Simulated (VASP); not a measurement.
# Al3C in VASP: single point with PBE

Aim: the single point of Al3C with PBE.

Program: VASP 6.6.1. These are calculated values, not measurements. Logs are shortened: lines on timing, memory, paths and dates and some standing lists are left out, and cuts for length are marked.

## 1. The cell of the first run

The cell holds a slab with vacuum, 4 atoms: a = 2.857 Å, b = 2.857 Å, c = 19.675 Å, α = 90.00°, β = 90.00°, γ = 90.00°.

## 2. Single point, PBE

The input, INCAR:

```
PREC = Accurate
ENCUT = 520
EDIFF = 1E-6
ISMEAR = 0
SIGMA = 0.1
LREAL = F
LASPH = T
NELM = 120
ALGO = Normal
ISIF = 2
LWAVE = F
LCHARG = F
LDIPOL = T
IDIPOL = 3
DIPOL = 0.5 0.5 0.353
GGA = PE
NBANDS = 14
GGA_COMPAT = F
NELMDL = -8
```

The input, KPOINTS:

```
regular mesh
0
Gamma
  9 9 1
```

The input, POSCAR:

```
Al3C
1.0
    2.8567582918      0.0000000000      0.0000000000
    0.0000000000      2.8567582918      0.0000000000
    0.0000000000      0.0000000000     19.6746954317
Al C
3 1
Direct
    0.5000000000      0.5000000000      0.2033068321
    0.0000000000      0.0000000000      0.3092728609
    0.5000000000      0.5000000000      0.4154928578
    0.5000000000      1.0000000000      0.4857937311
```

Potentials or basis: VASP PAW PBE potentials, release 64 (Al, C).

Started as:

```sh
$ cat potpaw_PBE.64/Al/POTCAR potpaw_PBE.64/C/POTCAR > POTCAR
$ mpirun -np 1 vasp_std > vasp.out
```

OUTCAR:

```text
PREC = Accurate
   ENCUT = 520
   EDIFF = 1E-6
   ISMEAR = 0
   LREAL = F
   LASPH = T
   NELM = 120
   ISIF = 2
   GGA = PE
   NELMDL = -8

 ion  position               nearest neighbor table
   1  0.500  0.500  0.203-   2 2.90   2 2.90   2 2.90   2 2.90
   2  0.000  0.000  0.309-   1 2.90   1 2.90   1 2.90   1 2.90   3 2.91   3 2.91   3 2.91   3 2.91

   3  0.500  0.500  0.415-   4 1.99   4 1.99   2 2.91   2 2.91   2 2.91   2 2.91
   4  0.500  0.000  0.486-   3 1.99   3 1.99

  LATTYP: Found a simple tetragonal cell.
 ALAT       =     2.8567582918
 C/A-ratio  =     6.8870703861

  Lattice vectors:

 A1 = (   2.8567582918,   0.0000000000,   0.0000000000)
 A2 = (   0.0000000000,   2.8567582918,   0.0000000000)
 A3 = (   0.0000000000,   0.0000000000,  19.6746954317)

Analysis of symmetry for initial positions (statically):
=====================================================================
 Subroutine PRICEL returns:
 Original cell was already a primitive cell.

 Routine SETGRP: Setting up the symmetry group for a
 simple tetragonal supercell.

 Subroutine GETGRP returns: Found  4 space group operations
 (whereof  4 operations were pure point group operations)
 out of a pool of 16 trial point group operations.

The static configuration has the point symmetry C_2v.

Analysis of symmetry for dynamics (positions and initial velocities):
=====================================================================
 Subroutine PRICEL returns:
 Original cell was already a primitive cell.

 Routine SETGRP: Setting up the symmetry group for a
 simple tetragonal supercell.

 Subroutine GETGRP returns: Found  4 space group operations
 (whereof  4 operations were pure point group operations)
 out of a pool of 16 trial point group operations.

The dynamic configuration has the point symmetry C_2v.

 Subroutine INISYM returns: Found  4 space group operations
 (whereof  4 operations are pure point group operations),
 and found     1 'primitive' translations

----------------------------------------------------------------------------------------

                                     Primitive cell

  volume of cell :     160.5665

  direct lattice vectors                    reciprocal lattice vectors
     2.856758292  0.000000000  0.000000000     0.350047116  0.000000000  0.000000000
     0.000000000  2.856758292  0.000000000     0.000000000  0.350047116  0.000000000
     0.000000000  0.000000000 19.674695432     0.000000000  0.000000000  0.050826708

  length of vectors
     2.856758292  2.856758292 19.674695432     0.350047116  0.350047116  0.050826708

  position of ions in fractional coordinates (direct lattice)
     0.500000000  0.500000000  0.203306832
     0.000000000  0.000000000  0.309272861
     0.500000000  0.500000000  0.415492858
     0.500000000  0.000000000  0.485793731

  ion indices of the primitive-cell ions
   primitive index   ion index
                 1           1
                 2           2
                 3           3
                 4           4

----------------------------------------------------------------------------------------

 KPOINTS: regular mesh

Automatic generation of k-mesh.
 Grid dimensions read from file:
 generate k-points for:    9    9    1

 Generating k-lattice:

  Cartesian coordinates                     Fractional coordinates (reciprocal lattice)
     0.038894124  0.000000000  0.000000000     0.111111111  0.000000000  0.000000000
     0.000000000  0.038894124  0.000000000     0.000000000  0.111111111  0.000000000
     0.000000000  0.000000000  0.050826708     0.000000000  0.000000000  1.000000000

  Length of vectors
     0.038894124  0.038894124  0.050826708

  Shift w.r.t. Gamma in fractional coordinates (k-lattice)
     0.000000000  0.000000000  0.000000000

 Subroutine IBZKPT returns following result:
 ===========================================

 Found     25 irreducible k-points:

 Following reciprocal coordinates:
            Coordinates               Weight
  0.000000  0.000000  0.000000      1.000000
  0.111111  0.000000  0.000000      2.000000
  0.000000  0.111111  0.000000      2.000000
  0.222222  0.000000  0.000000      2.000000
  0.000000  0.222222  0.000000      2.000000
  0.333333  0.000000  0.000000      2.000000
[... 16 lines left out ...]
  0.444444  0.333333  0.000000      4.000000
 -0.333333  0.444444  0.000000      4.000000
   k-points           NKPTS =     25   k-points in BZ     NKDIM =     25   number of bands    NBANDS=     14
   number of dos      NEDOS =    301   number of ions     NIONS =      4
   total plane-waves  NPLWV =  86400
   dimension x,y,z NGX =    24 NGY =   24 NGZ =  150
   dimension x,y,z NGXF=    48 NGYF=   48 NGZF=  300
   ions per type =               3   1
   NGX,Y,Z   is equivalent  to a cutoff of  13.97, 13.97, 12.67 a.u.
   NGXF,Y,Z  is equivalent  to a cutoff of  27.93, 27.93, 25.35 a.u.
 SYSTEM =  unknown system
   PREC   = accura    normal or accurate (medium, high low for compatibility)
   ISTART =      0    job   : 0-new  1-cont  2-samecut
   ICHARG =      2    charge: 1-file 2-atom 10-const
   ISPIN  =      1    spin polarized calculation?
   LNONCOLLINEAR =      F non collinear calculations
   LSORBIT =      F    spin-orbit coupling
   LASPH  =      T    aspherical Exc in radial PAW
   ENCUT  =  520.0 eV  38.22 Ry    6.18 a.u.   5.31  5.31 36.58*2*pi/ulx,y,z
   NELM   =    120;   NELMIN=  2; NELMDL= -8     # of ELM steps
   EDIFF  = 0.1E-05   stopping-criterion for ELM
   LREAL  =      F    real-space projection
   EDIFFG = 0.1E-04   stopping-criterion for IOM
   NSW    =      0    number of steps for IOM
   IBRION =     -1    ionic relax: 0-MD 1-quasi-New 2-CG
   NFREE  =      0    steps in history (QN), initial steepest desc. (CG)
   ISIF   =      2    stress and relaxation
   ISYM   =      2    0-nonsym 1-usesym 2-fastsym
   POTIM  = 0.5000    time-step for ionic-motion
   TEBEG  =    0.0;   TEEND  =   0.0 temperature during run
   PSTRESS=    0.0 pullay stress
   NELECT =      13.0000    total number of electrons
   NUPDOWN=      -1.0000    fix difference up-down
   EMIN   =  10.00;   EMAX   =-10.00  energy-range for DOS
   EFERMI =   0.00;   METHOD = LEGACY
   ISMEAR =     0;   SIGMA  =   0.10  broadening in eV -4-tet -1-fermi 0-gaus
   EFERMI_NEDOS =   21; number of points for ismear=-14 and -15
   IALGO  =     38    algorithm
   IMIX   =      4    mixing-type and parameters
     AMIX     =   0.40;   BMIX     =  1.00
     AMIX_MAG =   1.60;   BMIX_MAG =  1.00
  volume/ion in A,a.u.               =      40.14       270.89
  Fermi-wavevector in a.u.,A,eV,Ry     =   0.708224  1.338350  6.824437  0.501582
  Thomas-Fermi vector in A             =   1.794483
   LORBIT       =      0    0 simple, 1 ext, 2 COOP (PROOUT), +10 PAW based schemes
   GGA     = PE    functional components
   LHFCALC =     F    Hartree Fock is set to
   AEXX    =    0.0000 exact exchange contribution
   IVDW    =     0    specifies the selected vdW correction
   LEPSILON=     F    determine dielectric tensor
   LRPA    =     F    only Hartree local field effects (RPA)
 non-spin polarized calculation
 Gauss-broadening in eV      SIGMA  =   0.10
  energy-cutoff  :      520.00
  volume of cell :      160.57
 maximum number of plane-waves:      4361
 NGX is ok and might be reduce to    24

 number of electron      13.0000000 magnetization

 dipolmoment           0.000000      0.000000      0.130728 electrons x Angstroem

 Free energy of the ion-electron system (eV)
  ---------------------------------------------------
  ext. energy  EPLUGINS =         0.00000000
  ---------------------------------------------------
  free energy    TOTEN  =       -15.53102428 eV

  energy without entropy =      -15.51863039  energy(sigma->0) =      -15.52482734

 E-fermi :  -1.0519     XC(G=0):  -4.7014

 val. band max:       -1.0899792405   @ k =  -0.2222   0.4444   0.0000
 cond. band min:      -1.0271991812   @ k =   0.4444   0.4444   0.0000
 fundamental gap:      0.0627800593
 Fermi energy:        -1.0519301385

 k-point     1 :       0.0000    0.0000    0.0000
  band No.  band energies     occupation
      1     -12.7991      2.00000
      2     -10.8415      2.00000
      3      -8.2208      2.00000
      4      -4.8160      2.00000
      5      -2.2277      2.00000
      6       0.0179      0.00000
      7       0.9360      0.00000
      8       1.0092      0.00000
      9       3.0483      0.00000
     10       4.3685      0.00000
     11       5.2610      0.00000
     12       5.5723      0.00000
     13       5.5749      0.00000
     14       5.8029      0.00000

 k-point     2 :       0.1111    0.0000    0.0000
  band No.  band energies     occupation
      1     -12.6388      2.00000
      2     -10.6307      2.00000
      3      -8.0186      2.00000
      4      -4.6222      2.00000
      5      -2.0860      2.00000
      6      -0.1005      0.00000
      7       0.0830      0.00000
      8       1.2956      0.00000
      9       2.5316      0.00000
     10       3.3533      0.00000
     11       4.4343      0.00000
     12       5.2374      0.00000
     13       5.7618      0.00000
     14       6.0219      0.00000

 k-point     3 :       0.0000    0.1111    0.0000
  band No.  band energies     occupation
      1     -12.6231      2.00000
      2     -10.6287      2.00000
      3      -8.0159      2.00000
      4      -4.6194      2.00000
      5      -2.0879      2.00000
      6      -0.9386      0.10886
      7       1.0947      0.00000
      8       1.1546      0.00000
      9       2.4541      0.00000
     10       3.2953      0.00000
     11       4.5749      0.00000
     12       5.0973      0.00000
     13       5.7644      0.00000
     14       6.0233      0.00000

 k-point     4 :       0.2222    0.0000    0.0000
  band No.  band energies     occupation
      1     -12.1856      2.00000
      2     -10.0010      2.00000
      3      -7.4216      2.00000
      4      -4.0652      2.00000
      5      -2.0935      2.00000
      6      -1.4863      2.00000
      7      -0.3570      0.00000
      8       0.2538      0.00000
      9       1.8095      0.00000
     10       2.1104      0.00000
     11       3.9910      0.00000
     12       5.3005      0.00000
     13       5.9123      0.00000
     14       6.3303      0.00000

 k-point     5 :       0.0000    0.2222    0.0000
  band No.  band energies     occupation
      1     -12.1154      2.00000
      2      -9.9934      2.00000
      3      -7.4100      2.00000
      4      -4.0569      2.00000
      5      -2.8183      2.00000
      6      -1.6490      2.00000
      7      -0.4240      0.00000
      8       1.3228      0.00000
      9       1.4583      0.00000
     10       2.2721      0.00000
     11       3.9589      0.00000
[... 276 lines left out ...]
 k-point    22 :       0.3333    0.3333    0.0000
  band No.  band energies     occupation
      1     -10.2814      2.00000
      2      -7.0676      2.00000
      3      -4.7503      2.00000
      4      -3.4877      2.00000
      5      -2.3911      2.00000
      6      -1.8973      2.00000
      7      -1.5153      2.00000
      8      -0.4600      0.00000
      9       0.0421      0.00000
     10       0.7919      0.00000
     11       2.0331      0.00000
     12       3.1494      0.00000
     13       4.2215      0.00000
     14       4.6628      0.00000

 k-point    23 :       0.4444    0.3333    0.0000
  band No.  band energies     occupation
      1      -9.8410      2.00000
      2      -5.6543      2.00000
      3      -4.1063      2.00000
      4      -3.5402      2.00000
      5      -3.0403      2.00000
      6      -2.5930      2.00000
      7      -1.3173      1.99983
      8      -0.6054      0.00000
      9       0.3454      0.00000
     10       1.2299      0.00000
     11       1.9608      0.00000
     12       2.4022      0.00000
     13       2.6012      0.00000
     14       3.9774      0.00000

 k-point    24 :      -0.3333    0.4444    0.0000
  band No.  band energies     occupation
      1      -9.6984      2.00000
      2      -5.7083      2.00000
      3      -4.7602      2.00000
      4      -3.6593      2.00000
      5      -3.0957      2.00000
      6      -1.6488      2.00000
      7      -1.5268      2.00000
      8      -0.4448      0.00000
      9       0.3525      0.00000
     10       0.8478      0.00000
     11       2.0547      0.00000
     12       2.5601      0.00000
     13       2.8234      0.00000
     14       4.0284      0.00000

 [... further k-points ...]

------------------------ aborting loop because EDIFF is reached ----------------------------------------

 vacuum level on the upper side and lower side of the slab       (xc-potential included)         1.397        -1.425

  FORCE on cell =-STRESS in cart. coord.  units (eV):
  Direction    XX          YY          ZZ          XY          YZ          ZX
  --------------------------------------------------------------------------------------
  -------------------------------------------------------------------------------------
  Total       -2.1681934     -1.6485729      0.3509211      0.0000000      0.0000000      0.0000000
  in kB      -21.6348346    -16.4499178      3.5015877      0.0000000      0.0000000      0.0000000
  external PRESSURE =     -11.5277216 kB  Pullay stress =       0.0000000 kB

 VOLUME and BASIS-vectors are now :
 -----------------------------------------------------------------------------
  energy-cutoff  :      520.00
  volume of cell :      160.57
      direct lattice vectors                 reciprocal lattice vectors
     2.856758292  0.000000000  0.000000000     0.350047116  0.000000000  0.000000000
     0.000000000  2.856758292  0.000000000     0.000000000  0.350047116  0.000000000
     0.000000000  0.000000000 19.674695432     0.000000000  0.000000000  0.050826708

 POSITION                                       TOTAL-FORCE (eV/Angst)
 -----------------------------------------------------------------------------------
      1.42838      1.42838      4.00000         0.000000      0.000000     -0.077468
      0.00000      0.00000      6.08485         0.000000      0.000000      0.007845
      1.42838      1.42838      8.17470         0.000000      0.000000      0.039399
      1.42838      0.00000      9.55784         0.000000      0.000000      0.030225
 -----------------------------------------------------------------------------------
    total drift:                                0.000000      0.000000     -0.000109

  FREE ENERGIE OF THE ION-ELECTRON SYSTEM (eV)
  ---------------------------------------------------
  free  energy   TOTEN  =       -15.5310242833 eV

  energy  without entropy=      -15.5186303909  energy(sigma->0) =      -15.52482734

 vacuum level on the upper side and lower side of the slab         6.153         3.190
```

Run time: 72 s. Hardware: 1 thread of Intel Xeon 8481C, shared host; peak memory 0.29 GiB.

Results:

```yaml
Free_energy: -15.5310 eV
Largest_force: 0.077 eV/Å
Band_gap_on_the_k_mesh: zero (an odd number of electrons rules out a gap without spin polarisation)
```

Forces on the atoms (eV/Å):
```
Al   0.000  0.000 -0.077
Al   0.000  0.000  0.008
Al   0.000  0.000  0.039
C    0.000  0.000  0.030
```

The gap in the log of VASP goes by the Fermi energy; the results here count the filled bands.